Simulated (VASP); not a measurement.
# Re (Immm) in VASP: notebook

The runs below take Re through single point, with PBEsol.

Program: VASP 6.6.1. These are calculated values, not measurements. Logs are shortened: lines on timing, memory, paths and dates and some standing lists are left out, and cuts for length are marked.

### Step 1. The cell of the first run

It takes space group Immm (No. 71, orthorhombic). Conventional cell: a = 2.765 Å, b = 2.821 Å, c = 3.950 Å, α = 90.00°, β = 90.00°, γ = 90.00°. Re (site symmetry mmm) has 12 Re at 2.77 to 2.82 Å within 3.6 Å.

### Step 2. Single point, PBEsol (strain -0.0200 x Voigt [0, 0, 0, 0, 0, 1])

File INCAR:

```
ALGO     = Fast           # electronic algorithm
EDIFF    = 1E-6           # SCF threshold, eV
ENCUT    = 520            # plane-wave cutoff, eV
GGA      = PS             # functional
ISIF     = 2              # what is computed and relaxed
ISMEAR   = 0              # smearing method
LASPH    = T              # aspherical terms in the spheres
LCHARG   = T              # write CHGCAR
LELF     = T              # ELF
LREAL    = F              # projectors in reciprocal space
LVHAR    = T            
LWAVE    = F              # write WAVECAR
NBANDS   = 10             # bands
NELM     = 100            # most SCF steps
PREC     = Accurate       # precision mode
SIGMA    = 0.15           # smearing width, eV
```

File KPOINTS:

```
k-points
0
Gamma
  20 20 20
```

File POSCAR:

```
Re
1.0
   -0.0197500000      1.9750000000      1.9750000000
    1.9750000000     -0.0197500000      1.9750000000
    1.9552500000      1.9552500000      0.0000000000
Re
1
Direct
    0.0000000000      0.0000000000      0.0000000000
```

Potentials or basis: VASP PAW PBE potentials, release 64 (Re).

On the command line:

```sh
cat potpaw_PBE.64/Re/POTCAR > POTCAR
mpirun -np 1 vasp_std > vasp.out
```

OUTCAR:

```text
EDIFF = 1E-6
   ENCUT = 520
   GGA = PS
   ISIF = 2
   ISMEAR = 0
   LASPH = T
   LREAL = F
   NELM = 100
   PREC = Accurate

 ion  position               nearest neighbor table
   1  0.000  0.000  0.000-

  LATTYP: Found a body centered orthorhombic cell.
 ALAT       =     2.7651410678
 B/A-ratio  =     1.0202020202
 C/A-ratio  =     1.4284985479

  Lattice vectors:

 A1 = (   0.0197500000,  -1.9750000000,  -1.9750000000)
 A2 = (  -0.0197500000,   1.9750000000,  -1.9750000000)
 A3 = (   1.9750000000,  -0.0197500000,   1.9750000000)

Analysis of symmetry for initial positions (statically):
=====================================================================
 Subroutine PRICEL returns:
 Original cell was already a primitive cell.

 Routine SETGRP: Setting up the symmetry group for a
 body centered orthorhombic supercell.

 Subroutine GETGRP returns: Found  8 space group operations
 (whereof  8 operations were pure point group operations)
 out of a pool of  8 trial point group operations.

The static configuration has the point symmetry D_2h.

Analysis of symmetry for dynamics (positions and initial velocities):
=====================================================================
 Subroutine PRICEL returns:
 Original cell was already a primitive cell.

 Routine SETGRP: Setting up the symmetry group for a
 body centered orthorhombic supercell.

 Subroutine GETGRP returns: Found  8 space group operations
 (whereof  8 operations were pure point group operations)
 out of a pool of  8 trial point group operations.

The dynamic configuration has the point symmetry D_2h.

 Subroutine INISYM returns: Found  8 space group operations
 (whereof  8 operations are pure point group operations),
 and found     1 'primitive' translations

----------------------------------------------------------------------------------------

                                     Primitive cell

  volume of cell :      15.4059

  direct lattice vectors                    reciprocal lattice vectors
    -0.019750000  1.975000000  1.975000000    -0.250657977  0.250657977  0.253164557
     1.975000000 -0.019750000  1.975000000     0.250657977 -0.250657977  0.253164557
     1.955250000  1.955250000  0.000000000     0.255721775  0.255721775 -0.253164557

  length of vectors
     2.793141612  2.793141612  2.765141068     0.435604334  0.435604334  0.441451634

  position of ions in fractional coordinates (direct lattice)
     0.000000000  0.000000000  0.000000000

  ion indices of the primitive-cell ions
   primitive index   ion index
                 1           1

----------------------------------------------------------------------------------------

 KPOINTS: k-points

Automatic generation of k-mesh.
 Grid dimensions read from file:
 generate k-points for:   20   20   20

 Generating k-lattice:

  Cartesian coordinates                     Fractional coordinates (reciprocal lattice)
    -0.012532899  0.012532899  0.012658228     0.050000000  0.000000000  0.000000000
     0.012532899 -0.012532899  0.012658228     0.000000000  0.050000000  0.000000000
     0.012786089  0.012786089 -0.012658228    -0.000000000 -0.000000000  0.050000000

  Length of vectors
     0.021780217  0.021780217  0.022072582

  Shift w.r.t. Gamma in fractional coordinates (k-lattice)
     0.000000000  0.000000000  0.000000000

 Subroutine IBZKPT returns following result:
 ===========================================

 Found   1166 irreducible k-points:

 Following reciprocal coordinates:
            Coordinates               Weight
  0.000000  0.000000  0.000000      1.000000
  0.050000  0.000000  0.000000      4.000000
  0.100000  0.000000  0.000000      4.000000
  0.150000  0.000000  0.000000      4.000000
  0.200000  0.000000  0.000000      4.000000
  0.250000 -0.000000  0.000000      4.000000
[... 16 lines left out ...]
 -0.400000  0.050000  0.000000      4.000000
 -0.350000  0.050000  0.000000      4.000000
 [... further k-points ...]
   k-points           NKPTS =   1166   k-points in BZ     NKDIM =   1166   number of bands    NBANDS=     10
   number of dos      NEDOS =    301   number of ions     NIONS =      1
   total plane-waves  NPLWV =  13824
   dimension x,y,z NGX =    24 NGY =   24 NGZ =   24
   dimension x,y,z NGXF=    48 NGYF=   48 NGZF=   48
   ions per type =               1
   NGX,Y,Z   is equivalent  to a cutoff of  14.28, 14.28, 14.43 a.u.
   NGXF,Y,Z  is equivalent  to a cutoff of  28.57, 28.57, 28.86 a.u.
 SYSTEM =  unknown system
   PREC   = accura    normal or accurate (medium, high low for compatibility)
   ISTART =      0    job   : 0-new  1-cont  2-samecut
   ICHARG =      2    charge: 1-file 2-atom 10-const
   ISPIN  =      1    spin polarized calculation?
   LNONCOLLINEAR =      F non collinear calculations
   LSORBIT =      F    spin-orbit coupling
   LASPH  =      T    aspherical Exc in radial PAW
   ENCUT  =  520.0 eV  38.22 Ry    6.18 a.u.   5.19  5.19  5.14*2*pi/ulx,y,z
   NELM   =    100;   NELMIN=  2; NELMDL= -5     # of ELM steps
   EDIFF  = 0.1E-05   stopping-criterion for ELM
   LREAL  =      F    real-space projection
   EDIFFG = 0.1E-04   stopping-criterion for IOM
   NSW    =      0    number of steps for IOM
   IBRION =     -1    ionic relax: 0-MD 1-quasi-New 2-CG
   NFREE  =      0    steps in history (QN), initial steepest desc. (CG)
   ISIF   =      2    stress and relaxation
   ISYM   =      2    0-nonsym 1-usesym 2-fastsym
   POTIM  = 0.5000    time-step for ionic-motion
   TEBEG  =    0.0;   TEEND  =   0.0 temperature during run
   PSTRESS=    0.0 pullay stress
   NELECT =       7.0000    total number of electrons
   NUPDOWN=      -1.0000    fix difference up-down
   EMIN   =  10.00;   EMAX   =-10.00  energy-range for DOS
   EFERMI =   0.00;   METHOD = LEGACY
   ISMEAR =     0;   SIGMA  =   0.15  broadening in eV -4-tet -1-fermi 0-gaus
   EFERMI_NEDOS =   21; number of points for ismear=-14 and -15
   IALGO  =     68    algorithm
   IMIX   =      4    mixing-type and parameters
     AMIX     =   0.40;   BMIX     =  1.00
     AMIX_MAG =   1.60;   BMIX_MAG =  1.00
  volume/ion in A,a.u.               =      15.41       103.96
  Fermi-wavevector in a.u.,A,eV,Ry     =   1.258572  2.378357 21.551691  1.584005
  Thomas-Fermi vector in A             =   2.392175
   LORBIT       =      0    0 simple, 1 ext, 2 COOP (PROOUT), +10 PAW based schemes
   GGA     = PS    functional components
   LHFCALC =     F    Hartree Fock is set to
   AEXX    =    0.0000 exact exchange contribution
   IVDW    =     0    specifies the selected vdW correction
   LEPSILON=     F    determine dielectric tensor
   LRPA    =     F    only Hartree local field effects (RPA)
 non-spin polarized calculation
 RMM-DIIS sequential band-by-band and
 Gauss-broadening in eV      SIGMA  =   0.15
  energy-cutoff  :      520.00
  volume of cell :       15.41
 maximum number of plane-waves:       428
 NGX is ok and might be reduce to    24

 number of electron       7.0000000 magnetization

 Free energy of the ion-electron system (eV)
  ---------------------------------------------------
  ext. energy  EPLUGINS =         0.00000000
  ---------------------------------------------------
  free energy    TOTEN  =       -13.25428251 eV

  energy without entropy =      -13.24433933  energy(sigma->0) =      -13.24931092

 E-fermi :   7.4303     XC(G=0): -13.5696

 val. band max:        7.4277843828   @ k =   0.1500   0.1000   0.3000
 cond. band min:       7.4315276499   @ k =   0.4000   0.0000   0.3500
 fundamental gap:      0.0037432671
 Fermi energy:         7.4302760767

 k-point     1 :       0.0000    0.0000    0.0000
  band No.  band energies     occupation
      1      -2.4161      2.00000
      2       5.4499      2.00000
      3       5.6140      2.00000
      4       5.8062      2.00000
      5       8.6036      0.00000
      6       8.6039      0.00000
      7      21.3249      0.00000
      8      26.4122      0.00000
      9      26.7037      0.00000
     10      26.9939      0.00000

 k-point     2 :       0.0500    0.0000    0.0000
  band No.  band energies     occupation
      1      -2.3069      2.00000
      2       5.4080      2.00000
      3       5.6317      2.00000
      4       5.8570      2.00000
      5       8.5658      0.00000
      6       8.5676      0.00000
      7      21.5341      0.00000
      8      25.9142      0.00000
      9      26.8226      0.00000
     10      27.1870      0.00000

 k-point     3 :       0.1000    0.0000    0.0000
  band No.  band energies     occupation
      1      -1.9883      2.00000
      2       5.2401      2.00000
      3       5.7350      2.00000
      4       5.9931      2.00000
      5       8.4768      0.00000
      6       8.4845      0.00000
      7      22.1200      0.00000
      8      24.7729      0.00000
      9      27.3936      0.00000
     10      27.7525      0.00000

 k-point     4 :       0.1500    0.0000    0.0000
  band No.  band energies     occupation
      1      -1.4894      2.00000
      2       5.0052      2.00000
      3       5.8782      2.00000
      4       6.1583      2.00000
      5       8.4119      0.00000
      6       8.4305      0.00000
      7      22.8514      0.00000
      8      23.6753      0.00000
      9      28.3189      0.00000
     10      28.6512      0.00000
[... 222 lines left out ...]
 k-point    22 :      -0.4500    0.0500    0.0000
  band No.  band energies     occupation
      1       0.9310      2.00000
      2       5.2366      2.00000
      3       5.6989      2.00000
      4       7.1260      1.99588
      5      10.8638      0.00000
      6      11.1357      0.00000
      7      16.6997      0.00000
      8      21.1912      0.00000
      9      26.7602      0.00000
     10      27.6135      0.00000

 k-point    23 :      -0.4000    0.0500    0.0000
  band No.  band energies     occupation
      1       0.9064      2.00000
      2       5.3314      2.00000
      3       5.7705      2.00000
      4       6.5313      2.00000
      5      10.4141      0.00000
      6      10.8863      0.00000
      7      17.5359      0.00000
      8      21.6149      0.00000
      9      27.1643      0.00000
     10      28.5589      0.00000

 k-point    24 :      -0.3500    0.0500    0.0000
  band No.  band energies     occupation
      1       0.8068      2.00000
      2       5.4830      2.00000
      3       5.7403      2.00000
      4       5.9056      2.00000
      5       9.8105      0.00000
      6      10.4390      0.00000
      7      18.6778      0.00000
      8      22.4261      0.00000
      9      28.0193      0.00000
     10      29.9810      0.00000

 [... further k-points ...]
[... 5 lines left out ...]
  --------------------------------------------------------------------------------------
  -------------------------------------------------------------------------------------
  Total       -1.8124593     -1.8124593     -1.8275379      0.3794421      0.0000000      0.0000000
  in kB     -188.4911573   -188.4911573   -190.0592974     39.4610127      0.0000000      0.0000000
  external PRESSURE =    -189.0138707 kB  Pullay stress =       0.0000000 kB

 VOLUME and BASIS-vectors are now :
 -----------------------------------------------------------------------------
  energy-cutoff  :      520.00
  volume of cell :       15.41
      direct lattice vectors                 reciprocal lattice vectors
    -0.019750000  1.975000000  1.975000000    -0.250657977  0.250657977  0.253164557
     1.975000000 -0.019750000  1.975000000     0.250657977 -0.250657977  0.253164557
     1.955250000  1.955250000  0.000000000     0.255721775  0.255721775 -0.253164557

 POSITION                                       TOTAL-FORCE (eV/Angst)
 -----------------------------------------------------------------------------------
      0.00000      0.00000      0.00000         0.000000     -0.000000      0.000000
 -----------------------------------------------------------------------------------
    total drift:                               -0.000000      0.000000      0.000000

  FREE ENERGIE OF THE ION-ELECTRON SYSTEM (eV)
  ---------------------------------------------------
  free  energy   TOTEN  =       -13.2542825088 eV

  energy  without entropy=      -13.2443393253  energy(sigma->0) =      -13.24931092
```

Run time: 71 s. Hardware: 1 thread of Intel Xeon 6975P-C (Granite Rapids), shared host; peak memory 0.3 GiB.

What came out:

```yaml
Free_energy: -13.2543 eV
Pressure: -18.9 GPa
Band_gap_on_the_k_mesh: zero (an odd number of electrons rules out a gap without spin polarisation)
```

Stress tensor (GPa, compression positive):
```
-18.85   3.95   0.00
  3.95 -18.85   0.00
  0.00   0.00 -19.01
```

Levels at points of the mesh, in eV from the Fermi level:
```tsv
k point	band 2	band 3	band 4	band 5	band 6	band 7
(0.00, 0.00, 0.00)	-1.98	-1.82	-1.62	1.17	1.17	13.89
(0.50, 0.00, 0.00)	-2.10	-1.82	0.04	3.41	3.62	9.15
(0.50, 0.50, 0.00)	-5.61	2.60	3.50	4.25	4.26	11.55
(0.00, 0.00, 0.50)	-2.17	-1.90	0.24	3.49	3.69	9.44
(0.50, 0.00, 0.50)	-5.61	2.61	3.48	4.25	4.27	11.90
```

Caveat: the cell differs from its parent crystal (strain -0.0200 x Voigt [0, 0, 0, 0, 0, 1]); the cell stands under tension; the PAW data sets were made with another functional, which shifts forces and pressure a little; spin-orbit coupling is left out, which moves the levels of the heavy elements.

### Step 3. Single point, PBEsol (strain +0.0150 x Voigt [0, 0, 0, 0, 0, 1])

File INCAR:

```
PREC = Accurate ; ENCUT = 520
EDIFF = 1E-6 ; ISMEAR = 0
SIGMA = 0.15 ; LREAL = False
LASPH = True ; NELM = 100
ALGO = Fast ; ISIF = 2
LWAVE = False ; LCHARG = False
GGA = PS ; NBANDS = 10
```

File KPOINTS:

```
regular mesh
0
Gamma
  20 20 20
```

File POSCAR:

```
Re
1.0
    0.0148125000      1.9750000000      1.9750000000
    1.9750000000      0.0148125000      1.9750000000
    1.9898125000      1.9898125000      0.0000000000
Re
1
Direct
    0.0000000000      0.0000000000      0.0000000000
```

Potentials or basis: VASP PAW PBE potentials, release 64 (Re).

On the command line:

```sh
cat potpaw_PBE.64/Re/POTCAR > POTCAR
mpirun -np 1 vasp_std > vasp.out
```

Wall time 72 s (1 thread of Intel Xeon 6975P-C (Granite Rapids), shared host); peak memory 0.3 GiB.

The run converged. Its results:

```yaml
Free_energy: -13.2559 eV
Pressure: -19.0 GPa
Band_gap_on_the_k_mesh: zero (an odd number of electrons rules out a gap without spin polarisation)
```

Stress tensor (GPa, compression positive):
```
-18.93  -2.95   0.00
 -2.95 -18.93   0.00
  0.00   0.00 -19.03
```

Levels at points of the mesh, in eV from the Fermi level:
```
           k point  band 1  band 2  band 3  band 4  band 5  band 6  band 7  band 8
(0.00, 0.00, 0.00)   -9.85   -1.94   -1.81   -1.67    1.17    1.17   13.90   19.05
(0.50, 0.00, 0.00)   -6.56   -2.13   -1.92    0.22    3.51    3.66    9.40   13.32
(0.50, 0.50, 0.00)   -6.46   -5.61    2.60    3.50    4.25    4.26   11.64   12.16
(0.00, 0.00, 0.50)   -6.59   -2.08   -1.87    0.06    3.45    3.61    9.18   13.44
(0.50, 0.00, 0.50)   -6.46   -5.61    2.61    3.49    4.25    4.27   11.90   11.90
```

Caveat: the cell differs from its parent crystal (strain +0.0150 x Voigt [0, 0, 0, 0, 0, 1]); the cell stands under tension; the PAW data sets were made with another functional, which shifts forces and pressure a little; spin-orbit coupling is left out, which moves the levels of the heavy elements.

[end of part 1 of 2]
